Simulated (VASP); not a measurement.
# Se (P3_221) in VASP: a series of runs, part 2 of 2

VASP 6.6.1. Earlier steps stand in the parts before.

## (3) Electric field gradients, LDA (equal xx and yy strain of +2 %)

The input, INCAR:

```
PREC = Accurate ; ENCUT = 400
EDIFF = 1E-8 ; ISMEAR = -1
SIGMA = 0.03 ; LREAL = False
LASPH = True ; NELM = 120
ALGO = Normal ; ISIF = 2
LWAVE = False ; LCHARG = False
GGA = CA ; LEFG = True
NBANDS = 16 ; GGA_COMPAT = False
```

The input, KPOINTS:

```
Automatic mesh
0
Gamma
  8 8 6
```

The input, POSCAR:

```
Se
1.0
    4.4422730712      0.0000000000      0.0000000000
   -2.2211365356      3.8471213302      0.0000000000
    0.0000000000      0.0000000000      4.9494500000
Se
3
Direct
    0.2170000000      0.0000000000      0.1666666667
    0.0000000000      0.2170000000      0.8333333333
    0.7830000000      0.7830000000      0.5000000000
```

Potentials or basis: VASP PAW LDA potentials, release 64 (Se).

Run with:

```sh
> cat potpaw_LDA.64/Se/POTCAR > POTCAR
> mpirun -np 1 vasp_std > vasp.out
```

OUTCAR:

```text
PREC = Accurate
   ENCUT = 400
   EDIFF = 1E-8
   ISMEAR = -1
   LREAL = False
   LASPH = True
   NELM = 120
   ISIF = 2
   GGA = CA

 ion  position               nearest neighbor table
   1  0.217  0.000  0.167-   3 2.35   2 2.35
   2  0.000  0.217  0.833-   3 2.35   1 2.35
   3  0.783  0.783  0.500-   2 2.35   1 2.35

  LATTYP: Found a hexagonal cell.
 ALAT       =     4.4422730712
 C/A-ratio  =     1.1141705880

  Lattice vectors:

 A1 = (   4.4422730712,   0.0000000000,   0.0000000000)
 A2 = (  -2.2211365356,   3.8471213302,   0.0000000000)
 A3 = (   0.0000000000,   0.0000000000,   4.9494500000)

Analysis of symmetry for initial positions (statically):
=====================================================================
 Subroutine PRICEL returns:
 Original cell was already a primitive cell.

 Routine SETGRP: Setting up the symmetry group for a
[... 653 lines left out ...]
    -2.221136536  3.847121330  0.000000000     0.000000000  0.259934615  0.000000000
     0.000000000  0.000000000  4.949450000     0.000000000  0.000000000  0.202042651

 POSITION                                       TOTAL-FORCE (eV/Angst)
 -----------------------------------------------------------------------------------
      0.96397      0.00000      0.82491         0.553474      0.000000     -0.000000
     -0.48199      0.83483      4.12454        -0.276737      0.479323      0.000000
      1.73915      3.01230      2.47472        -0.276737     -0.479323      0.000000
 -----------------------------------------------------------------------------------
    total drift:                                0.000001      0.000002     -0.000000

  FREE ENERGIE OF THE ION-ELECTRON SYSTEM (eV)
  ---------------------------------------------------
  free  energy   TOTEN  =       -12.2581331072 eV

  energy  without entropy=      -12.2581331069  energy(sigma->0) =      -12.25813311

 Electric field gradients (V/A^2)
---------------------------------------------------------------------
 ion       V_xx      V_yy      V_zz      V_xy      V_xz      V_yz
---------------------------------------------------------------------
   1     159.925  -341.466   181.541    -0.001    -0.000  -326.546
   2    -216.117    34.576   181.541  -217.109   282.797   163.273
   3    -216.117    34.577   181.540   217.107  -282.797   163.273
---------------------------------------------------------------------

 Electric field gradients after diagonalization (V/A^2)
 (convention: |V_zz| > |V_xx| > |V_yy|)
----------------------------------------------------------------------
 ion       V_xx      V_yy      V_zz     asymmetry (V_yy - V_xx)/ V_zz
----------------------------------------------------------------------
   1     338.387   159.925  -498.312       0.358
   2     338.387   159.925  -498.312       0.358
   3     338.387   159.923  -498.311       0.358
----------------------------------------------------------------------

           NMR quadrupolar parameters

 Cq : quadrupolar parameter    Cq=e*Q*V_zz/h
 eta: asymmetry parameters     (V_yy - V_xx)/ V_zz
 Q  : nuclear electric quadrupole moment in mb (millibarn)
----------------------------------------------------------------------
 ion       Cq(MHz)       eta       Q (mb)
----------------------------------------------------------------------
   1      -1.205       0.358       1.000
   2      -1.205       0.358       1.000
   3      -1.205       0.358       1.000
----------------------------------------------------------------------
```

OSZICAR:

```text
N       E                     dE             d eps       ncg     rms          rms(c)
DAV:   1     0.699254571459E+02    0.69925E+02   -0.62185E+03  1600   0.754E+02
DAV:   2    -0.793500702065E+01   -0.77860E+02   -0.74331E+02  2128   0.144E+02
DAV:   3    -0.123601205033E+02   -0.44251E+01   -0.44104E+01  1928   0.388E+01
DAV:   4    -0.123913053590E+02   -0.31185E-01   -0.31180E-01  2152   0.387E+00
DAV:   5    -0.123915406876E+02   -0.23533E-03   -0.23533E-03  1968   0.321E-01    0.746E+00
DAV:   6    -0.122961739679E+02    0.95367E-01   -0.42757E-02  1944   0.120E+00    0.457E+00
DAV:   7    -0.122590612465E+02    0.37113E-01   -0.81839E-02  1904   0.160E+00    0.205E-01
DAV:   8    -0.122581056908E+02    0.95556E-03   -0.86234E-03  1800   0.561E-01    0.967E-02
DAV:   9    -0.122581313004E+02   -0.25610E-04   -0.28313E-04  2184   0.102E-01    0.276E-02
DAV:  10    -0.122581327398E+02   -0.14394E-05   -0.17673E-05  2008   0.258E-02    0.639E-03
DAV:  11    -0.122581332774E+02   -0.53759E-06   -0.28442E-06  2136   0.933E-03    0.279E-03
DAV:  12    -0.122581331058E+02    0.17158E-06   -0.49365E-07  1944   0.423E-03    0.665E-04
DAV:  13    -0.122581331072E+02   -0.13807E-08   -0.98321E-08  2128   0.166E-03
   1 F= -.12258133E+02 E0= -.12258133E+02  d E =-.338326E-09
```

Wall time 57 s (1 thread of Intel Xeon 8259CL, shared host); peak memory 0.17 GiB.

What came out:

| Property | Result |
| --- | --- |
| Free energy | -12.2581 eV |
| Pressure | -0.3 GPa |
| Largest force | 0.553 eV/Å |
| Band gap on the k mesh | 1.09 eV (least direct gap 1.19 eV) |
| Largest electric field gradient by atom | Se -498.3 V/Å² |

Forces on the atoms (eV/Å):
```
Se   0.553  0.000  0.000
Se  -0.277  0.479  0.000
Se  -0.277 -0.479  0.000
```

Levels at points of the mesh, in eV from the valence-band top:
```
           k point  band 6  band 7  band 8  band 9  band 10  band 11  band 12  band 13
(0.00, 0.00, 0.00)   -3.73   -2.09   -2.09   -0.37     1.95     1.95     2.29     5.65
(0.50, 0.00, 0.00)   -3.35   -2.84   -1.89   -0.98     1.97     2.47     4.07     5.33
(0.00, 0.00, 0.50)   -3.45   -1.52   -1.52   -1.07     1.26     1.26     1.28     6.20
(0.50, 0.00, 0.50)   -4.26   -1.79   -1.29    0.00     1.54     2.64     3.05     6.08
```

Electric field gradients, principal values (V/Å²):
| atom | least | middle | greatest (by size) |
| --- | --- | --- | --- |
| 1 Se | 159.925 | 338.387 | -498.312 |
| 2 Se | 159.925 | 338.387 | -498.312 |
| 3 Se | 159.923 | 338.387 | -498.311 |

Caveat: the cell differs from its parent crystal (equal xx and yy strain of +2 %); without QUAD_EFG the Cq values of the log hold for a quadrupole moment of 1 mb, not for the nuclei. A k mesh can miss the band edges.

## (4) Electric field gradients, LDA (equal xx and yy strain of +1 %)

The input, INCAR:

```
SYSTEM = Se
  ALGO = Normal
  EDIFF = 1E-8
  ENCUT = 400
  GGA = CA
  GGA_COMPAT = .FALSE.
  ISIF = 2
  ISMEAR = -1
  LASPH = .TRUE.
  LCHARG = .FALSE.
  LEFG = .TRUE.
  LREAL = .FALSE.
  LWAVE = .FALSE.
  NBANDS = 16
  NELM = 120
  PREC = Accurate
  SIGMA = 0.03
```

The input, KPOINTS:

```
k-points
0
G
  8 8 6
  0 0 0
```

The input, POSCAR:

```
Se
1.0
    4.3987213744      0.0000000000      0.0000000000
   -2.1993606872      3.8094044544      0.0000000000
    0.0000000000      0.0000000000      4.9494500000
Se
3
Direct
    0.2170000000      0.0000000000      0.1666666667
    0.0000000000      0.2170000000      0.8333333333
    0.7830000000      0.7830000000      0.5000000000
```

Potentials or basis: VASP PAW LDA potentials, release 64 (Se).

Run with:

```sh
> cat potpaw_LDA.64/Se/POTCAR > POTCAR
> mpirun -np 1 vasp_std > vasp.out
```

OUTCAR:

```text
SYSTEM = Se
   EDIFF = 1E-8
   ENCUT = 400
   GGA = CA
   ISIF = 2
   ISMEAR = -1
   LASPH = .TRUE.
   LREAL = .FALSE.
   NELM = 120
   PREC = Accurate

 ion  position               nearest neighbor table
   1  0.217  0.000  0.167-   3 2.34   2 2.34
   2  0.000  0.217  0.833-   3 2.34   1 2.34
   3  0.783  0.783  0.500-   2 2.34   1 2.34

  LATTYP: Found a hexagonal cell.
 ALAT       =     4.3987213744
 C/A-ratio  =     1.1252019800

  Lattice vectors:
[... 677 lines left out ...]
  free  energy   TOTEN  =       -12.2616488550 eV

  energy  without entropy=      -12.2616488543  energy(sigma->0) =      -12.26164885

 Electric field gradients (V/A^2)
---------------------------------------------------------------------
 ion       V_xx      V_yy      V_zz      V_xy      V_xz      V_yz
---------------------------------------------------------------------
   1     154.635  -340.961   186.326    -0.001    -0.000  -319.481
   2    -217.061    30.735   186.326  -214.599   276.679   159.741
   3    -217.061    30.736   186.325   214.598  -276.679   159.741
---------------------------------------------------------------------

 Electric field gradients after diagonalization (V/A^2)
 (convention: |V_zz| > |V_xx| > |V_yy|)
----------------------------------------------------------------------
 ion       V_xx      V_yy      V_zz     asymmetry (V_yy - V_xx)/ V_zz
----------------------------------------------------------------------
   1     336.900   154.635  -491.535       0.371
   2     336.900   154.635  -491.535       0.371
   3     336.900   154.634  -491.534       0.371
----------------------------------------------------------------------

           NMR quadrupolar parameters

 Cq : quadrupolar parameter    Cq=e*Q*V_zz/h
 eta: asymmetry parameters     (V_yy - V_xx)/ V_zz
 Q  : nuclear electric quadrupole moment in mb (millibarn)
----------------------------------------------------------------------
 ion       Cq(MHz)       eta       Q (mb)
----------------------------------------------------------------------
   1      -1.189       0.371       1.000
   2      -1.189       0.371       1.000
   3      -1.189       0.371       1.000
----------------------------------------------------------------------
```

It took 38 s on 1 thread of Intel Xeon (Emerald Rapids), shared host; peak memory 0.16 GiB.

Results:

* Free energy: -12.2616 eV
* Pressure: 0.6 GPa
* Largest force: 0.763 eV/Å
* Band gap on the k mesh: 1.05 eV (least direct gap 1.13 eV)
* Largest electric field gradient by atom: Se -491.5 V/Å²

Forces in eV/Å, atoms in the order of the input:
```
Se   0.763  0.000  0.000
Se  -0.382  0.661  0.000
Se  -0.382 -0.661  0.000
```

Levels at points of the mesh, in eV from the valence-band top:
| k point | band 5 | band 6 | band 7 | band 8 | band 9 | band 10 | band 11 | band 12 | band 13 | band 14 |
| --- | --- | --- | --- | --- | --- | --- | --- | --- | --- | --- |
| (0.00, 0.00, 0.00) | -3.98 | -3.78 | -2.14 | -2.14 | -0.38 | 1.96 | 1.96 | 2.33 | 5.69 | 6.25 |
| (0.50, 0.00, 0.00) | -4.79 | -3.41 | -2.91 | -1.93 | -1.02 | 1.97 | 2.49 | 4.17 | 5.27 | 7.31 |
| (0.00, 0.00, 0.50) | -3.47 | -3.47 | -1.56 | -1.56 | -1.14 | 1.25 | 1.28 | 1.28 | 6.10 | 7.24 |
| (0.50, 0.00, 0.50) | -4.54 | -4.32 | -1.85 | -1.37 | 0.00 | 1.50 | 2.68 | 3.08 | 6.06 | 7.75 |

Electric field gradients, principal values (V/Å²):
| atom | least | middle | greatest (by size) |
| --- | --- | --- | --- |
| 1 Se | 154.635 | 336.900 | -491.535 |
| 2 Se | 154.635 | 336.900 | -491.535 |
| 3 Se | 154.634 | 336.900 | -491.534 |

Caveat: the cell differs from its parent crystal (equal xx and yy strain of +1 %); without QUAD_EFG the Cq values of the log hold for a quadrupole moment of 1 mb, not for the nuclei.

## (5) The runs side by side

| cell | gap on the mesh (eV) | pressure (GPa) | largest force (eV/Å) |
| --- | --- | --- | --- |
| a = 4.312, b = 4.312, c = 4.949 Å, angles 90.0, 90.0, 120.0°, 3 atoms | 0.97 | 2.7 | 1.20 |
| a = 4.442, b = 4.442, c = 4.949 Å, angles 90.0, 90.0, 120.0°, 3 atoms | 1.09 | -0.3 | 0.55 |
| a = 4.399, b = 4.399, c = 4.949 Å, angles 90.0, 90.0, 120.0°, 3 atoms | 1.05 | 0.6 | 0.76 |

Alike in all rows: task electric field gradients; level LDA; potentials or basis VASP PAW LDA potentials, release 64 (Se); no spin polarisation; k mesh 8 × 8 × 6; cutoff (eV) 400; smearing fermi-dirac 0.03 eV.

Caveats: forces of over 1 eV/Å act on the atoms, so gaps and moduli don't describe the material at rest (at least some runs).

Absolute energies hang on the potentials; compare differences alone.
